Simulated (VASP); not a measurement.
# GaN in VASP: single point with PBE-based screened hybrid with 40 % exact exchange

Aim: the single point of GaN with PBE-based screened hybrid with 40 % exact exchange.

Program: VASP 6.6.1. These are calculated values, not measurements. Logs are shortened: lines on timing, memory, paths and dates and some standing lists are left out, and cuts for length are marked.

## (1) The cell of the first run

The cell holds a slab with vacuum, 2 atoms: a = 3.181 Å, b = 3.181 Å, c = 24.600 Å, α = 90.00°, β = 90.00°, γ = 120.00°.

## (2) Single point, PBE-based screened hybrid with 40 % exact exchange

File POSCAR:

```
GaN
1.0
    3.1806436013      0.0000000000      0.0000000000
   -1.5903218006      2.7545181591      0.0000000000
    0.0000000000      0.0000000000     24.6000000000
Ga N
1 1
Direct
    0.3333333333      0.6666666667      0.3333333333
    0.6666666667      0.3333333333      0.3333333333
```

File INCAR.step1:

```
ALGO = Normal
DIPOL = 0.5 0.5 0.333
EDIFF = 1E-5
ENCUT = 520
GGA = PE
GGA_COMPAT = False
IDIPOL = 3
ISIF = 2
ISMEAR = 0
LASPH = True
LCHARG = False
LDIPOL = True
LREAL = False
LWAVE = True
NBANDS = 16
NELM = 120
NELMDL = -8
PREC = Accurate
SIGMA = 0.01
```

File INCAR.step2:

```
AEXX = 0.4
ALGO = Normal
DIPOL = 0.5 0.5 0.333
EDIFF = 1E-6
ENCUT = 520
GGA = PE
GGA_COMPAT = False
HFSCREEN = 0.3
IDIPOL = 3
ISIF = 2
ISMEAR = 0
ISTART = 1
LASPH = True
LCHARG = False
LDIPOL = True
LHFCALC = True
LREAL = False
LWAVE = False
NBANDS = 16
NELM = 120
PREC = Accurate
PRECFOCK = Normal
SIGMA = 0.01
```

File KPOINTS:

```
k-points
0
Gamma
  6 6 1
```

Potentials or basis: VASP PAW PBE potentials, release 64 (Ga_d, N).

Launch:

```bash
$ cat potpaw_PBE.64/Ga_d/POTCAR potpaw_PBE.64/N/POTCAR > POTCAR
$ cp INCAR.step1 INCAR
$ mpirun -np 1 vasp_std > vasp.out
$ cp INCAR.step2 INCAR
$ mpirun -np 1 vasp_std > vasp.out
```

OUTCAR:

```text
AEXX = 0.4
   EDIFF = 1E-6
   ENCUT = 520
   GGA = PE
   HFSCREEN = 0.3
   ISIF = 2
   ISMEAR = 0
   ISTART = 1
   LASPH = True
   LHFCALC = True
   LREAL = False
   NELM = 120
   PREC = Accurate
   PRECFOCK = Normal

 ion  position               nearest neighbor table
   1  0.333  0.667  0.333-   2 1.84   2 1.84   2 1.84
   2  0.667  0.333  0.333-   1 1.84   1 1.84   1 1.84

  LATTYP: Found a hexagonal cell.
 ALAT       =     3.1806436013
 C/A-ratio  =     7.7342837122

  Lattice vectors:

 A1 = (   3.1806436013,   0.0000000000,   0.0000000000)
 A2 = (  -1.5903218006,   2.7545181591,   0.0000000000)
 A3 = (   0.0000000000,   0.0000000000,  24.6000000000)

Analysis of symmetry for initial positions (statically):
=====================================================================
 Subroutine PRICEL returns:
 Original cell was already a primitive cell.

 Routine SETGRP: Setting up the symmetry group for a
 hexagonal supercell.

 Subroutine GETGRP returns: Found 12 space group operations
 (whereof  6 operations were pure point group operations)
 out of a pool of 24 trial point group operations.

The static configuration has the point symmetry C_3v.
 The point group associated with its full space group is D_3h.

Analysis of symmetry for dynamics (positions and initial velocities):
=====================================================================
 Subroutine PRICEL returns:
 Original cell was already a primitive cell.

 Routine SETGRP: Setting up the symmetry group for a
 hexagonal supercell.

 Subroutine GETGRP returns: Found 12 space group operations
 (whereof  6 operations were pure point group operations)
 out of a pool of 24 trial point group operations.

The dynamic configuration has the point symmetry C_3v.
 The point group associated with its full space group is D_3h.

 Subroutine INISYM returns: Found 12 space group operations
 (whereof  6 operations are pure point group operations),
 and found     1 'primitive' translations

----------------------------------------------------------------------------------------

                                     Primitive cell

  volume of cell :     215.5241

  direct lattice vectors                    reciprocal lattice vectors
     3.180643601  0.000000000  0.000000000     0.314401777  0.181519951  0.000000000
    -1.590321801  2.754518159  0.000000000     0.000000000  0.363039901  0.000000000
     0.000000000  0.000000000 24.600000000     0.000000000  0.000000000  0.040650407

  length of vectors
     3.180643601  3.180643601 24.600000000     0.363039901  0.363039901  0.040650407

  position of ions in fractional coordinates (direct lattice)
     0.333333333  0.666666667  0.333333333
     0.666666667  0.333333333  0.333333333

  ion indices of the primitive-cell ions
   primitive index   ion index
                 1           1
                 2           2

----------------------------------------------------------------------------------------

 KPOINTS: k-points

Automatic generation of k-mesh.
 Grid dimensions read from file:
 generate k-points for:    6    6    1

 Generating k-lattice:

  Cartesian coordinates                     Fractional coordinates (reciprocal lattice)
     0.052400296  0.030253325  0.000000000     0.166666667  0.000000000  0.000000000
     0.000000000  0.060506650  0.000000000     0.000000000  0.166666667  0.000000000
     0.000000000  0.000000000  0.040650407     0.000000000  0.000000000  1.000000000

  Length of vectors
     0.060506650  0.060506650  0.040650407

  Shift w.r.t. Gamma in fractional coordinates (k-lattice)
     0.000000000  0.000000000  0.000000000

 Subroutine IBZKPT returns following result:
 ===========================================

 Found      7 irreducible k-points:

 Following reciprocal coordinates:
            Coordinates               Weight
  0.000000  0.000000  0.000000      1.000000
  0.166667 -0.000000  0.000000      6.000000
  0.333333  0.000000  0.000000      6.000000
  0.500000  0.000000  0.000000      3.000000
  0.166667  0.166667  0.000000      6.000000
  0.333333  0.166667  0.000000     12.000000
  0.333333  0.333333  0.000000      2.000000
   k-points           NKPTS =      7   k-points in BZ     NKDIM =     36   number of bands    NBANDS=     16
   number of dos      NEDOS =    301   number of ions     NIONS =      2
   total plane-waves  NPLWV = 110592
   dimension x,y,z NGX =    24 NGY =   24 NGZ =  192
   dimension x,y,z NGXF=    48 NGYF=   48 NGZF=  384
   ions per type =               1   1
   NGX,Y,Z   is equivalent  to a cutoff of  12.54, 12.54, 12.98 a.u.
   NGXF,Y,Z  is equivalent  to a cutoff of  25.09, 25.09, 25.95 a.u.
 SYSTEM =  unknown system
   PREC   = accura    normal or accurate (medium, high low for compatibility)
   ISTART =      1    job   : 0-new  1-cont  2-samecut
   ICHARG =      0    charge: 1-file 2-atom 10-const
   ISPIN  =      1    spin polarized calculation?
   LNONCOLLINEAR =      F non collinear calculations
   LSORBIT =      F    spin-orbit coupling
   LASPH  =      T    aspherical Exc in radial PAW
   ENCUT  =  520.0 eV  38.22 Ry    6.18 a.u.   5.91  5.91 45.74*2*pi/ulx,y,z
   NELM   =    120;   NELMIN=  2; NELMDL=  0     # of ELM steps
   EDIFF  = 0.1E-05   stopping-criterion for ELM
   LREAL  =      F    real-space projection
   EDIFFG = 0.1E-04   stopping-criterion for IOM
   NSW    =      0    number of steps for IOM
   IBRION =     -1    ionic relax: 0-MD 1-quasi-New 2-CG
   NFREE  =      0    steps in history (QN), initial steepest desc. (CG)
   ISIF   =      2    stress and relaxation
   ISYM   =      3    0-nonsym 1-usesym 2-fastsym
   POTIM  = 0.5000    time-step for ionic-motion
   TEBEG  =    0.0;   TEEND  =   0.0 temperature during run
   PSTRESS=    0.0 pullay stress
   NELECT =      18.0000    total number of electrons
   NUPDOWN=      -1.0000    fix difference up-down
   EMIN   =  10.00;   EMAX   =-10.00  energy-range for DOS
   EFERMI =   0.00;   METHOD = LEGACY
   ISMEAR =     0;   SIGMA  =   0.01  broadening in eV -4-tet -1-fermi 0-gaus
   EFERMI_NEDOS =   21; number of points for ismear=-14 and -15
   IALGO  =     38    algorithm
   IMIX   =      1    mixing-type and parameters
     AMIX     =   0.40;   BMIX     =  1.00
     AMIX_MAG =   1.60;   BMIX_MAG =  1.00
  volume/ion in A,a.u.               =     107.76       727.21
  Fermi-wavevector in a.u.,A,eV,Ry     =   0.715595  1.352278  6.967213  0.512076
  Thomas-Fermi vector in A             =   1.803796
   LORBIT       =      0    0 simple, 1 ext, 2 COOP (PROOUT), +10 PAW based schemes
   GGA     = PE    functional components
   LHFCALC =     T    Hartree Fock is set to
   PRECFOCK=normal    Normal, Fast or Accurate (Low or Medium for compatibility)
   ENCUT4O =  -1.0   cutoff for four orbital integrals eV
   NKREDX  =     1    reduce k-point grid by
   NKREDY  =     1    reduce k-point grid by
   NKREDZ  =     1    reduce k-point grid by
   AEXX    =    0.4000 exact exchange contribution
   HFSCREEN=    0.3000 screening length (either q_TF or 0.3 A-1)
   HFSCREENC=   0.3000 screening length for correlation (either q_TF or 0.3 A-1)
   ENCUTFOCK=  -1.0 apply spherical cutoff to Coloumb kernel
   IVDW    =     0    specifies the selected vdW correction
   LEPSILON=     F    determine dielectric tensor
   LRPA    =     F    only Hartree local field effects (RPA)
 non-spin polarized calculation
 Gauss-broadening in eV      SIGMA  =   0.01
  energy-cutoff  :      520.00
  volume of cell :      215.52
 maximum number of plane-waves:      5835
 NGX is ok and might be reduce to    24
  NGX = 18; NGY = 18; NGZ =140

 number of electron      18.0000009 magnetization

 dipolmoment           0.000000      0.000000     -0.000022 electrons x Angstroem

 Free energy of the ion-electron system (eV)
  ---------------------------------------------------
  ext. energy  EPLUGINS =         0.00000000
  ---------------------------------------------------
  free energy    TOTEN  =       -14.98109952 eV

  energy without entropy =      -14.98109952  energy(sigma->0) =      -14.98109952

 E-fermi :  -5.1634     XC(G=0):  -1.6809

 val. band max:       -5.2520433317   @ k =   0.3333   0.3333   0.0000
 cond. band min:      -1.2931505438   @ k =   0.0000   0.0000   0.0000
 fundamental gap:      3.9588927878
 Fermi energy:        -5.1634206795

 k-point     1 :       0.0000    0.0000    0.0000
  band No.  band energies     occupation
      1     -23.2109      2.00000
      2     -21.7745      2.00000
      3     -21.7745      2.00000
      4     -21.5700      2.00000
      5     -21.5700      2.00000
      6     -20.3462      2.00000
[... 8 lines left out ...]
     15       2.2187      0.00000
     16       2.5566      0.00000

 k-point     2 :       0.1667   -0.0000    0.0000
  band No.  band energies     occupation
      1     -23.0549      2.00000
      2     -21.7780      2.00000
      3     -21.7026      2.00000
      4     -21.6005      2.00000
      5     -21.5744      2.00000
      6     -20.1126      2.00000
[... 8 lines left out ...]
     15       2.9042      0.00000
     16       2.9533      0.00000

 k-point     3 :       0.3333    0.0000    0.0000
  band No.  band energies     occupation
      1     -22.8325      2.00000
      2     -21.7321      2.00000
      3     -21.6593      2.00000
      4     -21.5833      2.00000
      5     -21.5532      2.00000
      6     -19.3913      2.00000
[... 8 lines left out ...]
     15       4.0002      0.00000
     16       4.1923      0.00000

 k-point     4 :       0.5000    0.0000    0.0000
  band No.  band energies     occupation
      1     -22.7707      2.00000
      2     -21.6877      2.00000
      3     -21.6872      2.00000
      4     -21.5877      2.00000
      5     -21.4754      2.00000
      6     -18.8016      2.00000
[... 8 lines left out ...]
     15       5.6933      0.00000
     16       5.7403      0.00000

 k-point     5 :       0.1667    0.1667    0.0000
  band No.  band energies     occupation
      1     -22.8672      2.00000
      2     -21.7735      2.00000
      3     -21.6401      2.00000
      4     -21.5858      2.00000
      5     -21.5848      2.00000
      6     -19.6097      2.00000
[... 8 lines left out ...]
     15       3.6449      0.00000
     16       4.1342      0.00000

 k-point     6 :       0.3333    0.1667    0.0000
  band No.  band energies     occupation
      1     -22.7396      2.00000
      2     -21.7326      2.00000
      3     -21.6752      2.00000
      4     -21.6002      2.00000
      5     -21.4911      2.00000
      6     -18.7983      2.00000
[... 8 lines left out ...]
     15       5.3311      0.00000
     16       5.4721      0.00000

 k-point     7 :       0.3333    0.3333    0.0000
  band No.  band energies     occupation
      1     -22.6818      2.00000
      2     -21.7447      2.00000
      3     -21.6717      2.00000
      4     -21.6199      2.00000
      5     -21.4837      2.00000
      6     -18.4146      2.00000
[... 8 lines left out ...]
     15       7.0051      0.00000
     16       7.2447      0.00000

------------------------ aborting loop because EDIFF is reached ----------------------------------------

 vacuum level on the upper side and lower side of the slab       (xc-potential included)        -0.244        -0.243

  FORCE on cell =-STRESS in cart. coord.  units (eV):
  Direction    XX          YY          ZZ          XY          YZ          ZX
  --------------------------------------------------------------------------------------
  -------------------------------------------------------------------------------------
  Total       -0.5505623     -0.5505623      0.0429634     -0.0000000      0.0000000     -0.0000000
  in kB       -4.0928070     -4.0928070      0.3193840     -0.0000000      0.0000000     -0.0000000
  external PRESSURE =      -2.6220767 kB  Pullay stress =       0.0000000 kB

 VOLUME and BASIS-vectors are now :
 -----------------------------------------------------------------------------
  energy-cutoff  :      520.00
  volume of cell :      215.52
      direct lattice vectors                 reciprocal lattice vectors
     3.180643601  0.000000000  0.000000000     0.314401777  0.181519951  0.000000000
    -1.590321801  2.754518159  0.000000000     0.000000000  0.363039901  0.000000000
     0.000000000  0.000000000 24.600000000     0.000000000  0.000000000  0.040650407

 POSITION                                       TOTAL-FORCE (eV/Angst)
 -----------------------------------------------------------------------------------
     -0.00000      1.83635      8.20000         0.000000     -0.000000     -0.000000
      1.59032      0.91817      8.20000        -0.000000      0.000000      0.000000
 -----------------------------------------------------------------------------------
    total drift:                               -0.000003      0.000004     -0.000109

  FREE ENERGIE OF THE ION-ELECTRON SYSTEM (eV)
  ---------------------------------------------------
  free  energy   TOTEN  =       -14.9810995191 eV

  energy  without entropy=      -14.9810995191  energy(sigma->0) =      -14.98109952

 vacuum level on the upper side and lower side of the slab         0.818         0.820
```

Wall time 13 min (1 thread of Oxide Virtual Turin-like, shared host); peak memory 0.41 GiB.

Results:

```yaml
Free_energy: -14.9811 eV
Band_gap_on_the_k_mesh: 3.96 eV (least direct gap 4.17 eV)
```

Levels at points of the mesh, in eV from the valence-band top:
```
           k point  band 6  band 7  band 8  band 9  band 10  band 11  band 12  band 13
(0.00, 0.00, 0.00)  -15.09   -2.86   -0.21   -0.21     3.96     5.73     5.93     6.45
(0.50, 0.00, 0.00)  -13.55   -6.60   -2.21   -0.37     6.45     7.37     9.89    10.48
```

Caveat: the PAW data sets were made with another functional, which shifts forces and pressure a little.
